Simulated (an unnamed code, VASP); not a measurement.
**Si: VASP beside the unnamed code**

INCAR

```
SYSTEM = Si
PREC = Accurate
ENCUT = 520
EDIFF = 1E-7
ISMEAR = 0
SIGMA = 0.15
LREAL = .FALSE.
LASPH = .TRUE.
NELM = 100
ALGO = Normal
ISIF = 2
LWAVE = .FALSE.
LCHARG = .TRUE.
LELF = .TRUE.
LVHAR = .TRUE.
NBANDS = 11
```

Contents of KPOINTS:

```
Automatic mesh
0
G
  26 26 26
  0 0 0
```

File POSCAR:

```
Si
1.0
   -2.5015362239      2.5015362239      1.3379317167
    2.5015362239     -2.5015362239      1.3379317167
    2.5015362239      2.5015362239     -1.3379317167
Si
2
Direct
    0.2500000000      0.7500000000      0.5000000000
    0.5000000000      0.5000000000      0.0000000000
```

Input for the unnamed code:

```yaml
crystal:
  lattice:
    - [-2.5015362239, 2.5015362239, 1.3379317167]
    - [2.5015362239, -2.5015362239, 1.3379317167]
    - [2.5015362239, 2.5015362239, -1.3379317167]
  atoms:
    - { symbol: Si, position: [0.25, 0.75, 0.5] }
    - { symbol: Si, position: [0.5, 0.5, 0.0] }
basis:
  ecutwfc: 420
kpoints:
  mp_grid: { grid: [26, 26, 26] }
hamiltonian:
  xc: lda
scf:
  occupations: { method: gaussian, width: 0.15 }
output:
  forces: true
  stress: true
  eigenvalues: true
```

Change from the starting cell: strain +0.050 along x and y, +0.025 along z, atoms carried along.

Alike in both runs: task single point; functional LDA; k mesh 26 × 26 × 26; occupations gaussian, width 0.15 eV; no spin polarisation.

```csv
,VASP,unnamed code
version,VASP 6.6.1,unnamed code
potentials or method,"VASP PAW LDA potentials, release 64 (Si)","scalar-relativistic, plane waves, PAW"
plane-wave cutoff (eV),520,420
valence electrons in the cell,8,8
```

|  | VASP | unnamed code | unnamed code less VASP |
| --- | --- | --- | --- |
| gap on the k mesh at the Fermi level (eV) | none | none | - |
| pressure (GPa) | -10.9 | -10.9 | -0.03 |
| traceless stress, the component that is largest in VASP (GPa) | 1.56 | 1.56 | -0.005 |

LDA's correlation is that of Perdew and Zunger in VASP and of Perdew and Wang (1992) in the unnamed code. A gap of «none» marks a metal or a gap that the smearing closes.

Cost of the runs:

|  | VASP | unnamed code |
| --- | --- | --- |
| wall time | not given | 10 s |
| run on | 1 core | 2 threads |
| processor | Intel Xeon Platinum 8259CL (Skylake/Cascade Lake) | virtual AMD Turin (Zen 5) |
| launch command | `mpirun -np 1 vasp_std > vasp.out` | `dft run input.yaml --threads 2 --pin off --max-ram 5120MiB --backend cpu --events-out ev --progress --plain --runs-dir out` |

Each run was timed once on a host shared with other jobs, which can slow it. A run may also have computed things that aren't shown. The unnamed code was a development build. These times show the scale of the cost.
